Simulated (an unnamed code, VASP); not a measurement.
# Two plane-wave programs on ZnS

The input INCAR:

```
ALGO = Normal
EDIFF = 1E-6
ENCUT = 520
GGA = CA
ISIF = 2
ISMEAR = 0
LASPH = True
LCHARG = False
LREAL = False
LWAVE = False
NBANDS = 26
NELM = 100
PREC = Accurate
SIGMA = 0.01
```

The input KPOINTS:

```
k-points
0
Gamma
  12 12 4
```

The input POSCAR:

```
ZnS
1.0
    3.8054275129      0.0000000000      0.0000000000
   -1.9027137565      3.2955968985      0.0000000000
    0.0000000000      0.0000000000      6.2440175566
Zn S
2 2
Direct
    0.3333333333      0.6666666667      0.0053397759
    0.6666666667      0.3333333333      0.5053397759
    0.3333333333      0.6666666667      0.3796602241
    0.6666666667      0.3333333333      0.8796602241
```

Input for the unnamed code:

```yaml
crystal:
  lattice:
    - [3.8054275129, 0.0, 0.0]
    - [-1.9027137565, 3.2955968985, 0.0]
    - [0.0, 0.0, 6.2440175566]
  atoms:
    - { symbol: Zn, position: [0.3333333333, 0.6666666667, 0.0053397759] }
    - { symbol: Zn, position: [0.6666666667, 0.3333333333, 0.5053397759] }
    - { symbol: S, position: [0.3333333333, 0.6666666667, 0.3796602241] }
    - { symbol: S, position: [0.6666666667, 0.3333333333, 0.8796602241] }
kpoints:
  mp_grid: { grid: [12, 12, 4] }
  band_path:
    path:
      - [0.0, 0.0, 0.0]
      - [0.5, 0.0, 0.0]
      - [0.3333333333, 0.3333333333, 0.0]
      - [0.0, 0.0, 0.5]
      - [0.5, 0.0, 0.5]
      - [0.3333333333, 0.3333333333, 0.5]
    npoints: 1
hamiltonian:
  xc: lda
scf:
  occupations: { method: fixed }
  n_extra_bands: 5
output:
  forces: true
  stress: true
  eigenvalues: true
```

Alike in both runs: task single point; functional LDA; k mesh 12 × 12 × 4; no spin polarisation.

|  | VASP | unnamed code |
| --- | --- | --- |
| version | VASP 6.6.1 | unnamed code |
| potentials or method | VASP PAW LDA potentials, release 64 (Zn, S) | plane waves, PAW |
| plane-wave cutoff (eV) | 520 | 420 |
| occupations | gaussian, width 0.01 eV | fixed |
| valence electrons in the cell | 36 | 36 |

```csv
,VASP,unnamed code,unnamed code less VASP
gap on the k mesh at the Fermi level (eV),1.99,1.96,-0.031
pressure (GPa),-3.8,-4.0,-0.22
```

LDA's correlation is that of Perdew and Zunger in VASP and of Perdew and Wang (1992) in the unnamed code.

Time and hardware:

|  | unnamed code | VASP |
| --- | --- | --- |
| wall time | 3.2 s | not given |
| run on | 2 threads | 1 core |
| processor | not recorded | Intel Xeon Platinum 8488C (Sapphire Rapids) |
| launch command | `dft run input.yaml --threads 2 --pin off --max-ram 2211MiB --backend cpu --events-out ev --progress --plain --runs-dir out` | `mpirun -np 1 vasp_std > vasp.out` |

Each run was timed once on a host shared with other jobs, which can slow it. A time includes anything else that the run computed. The unnamed code was a development build.
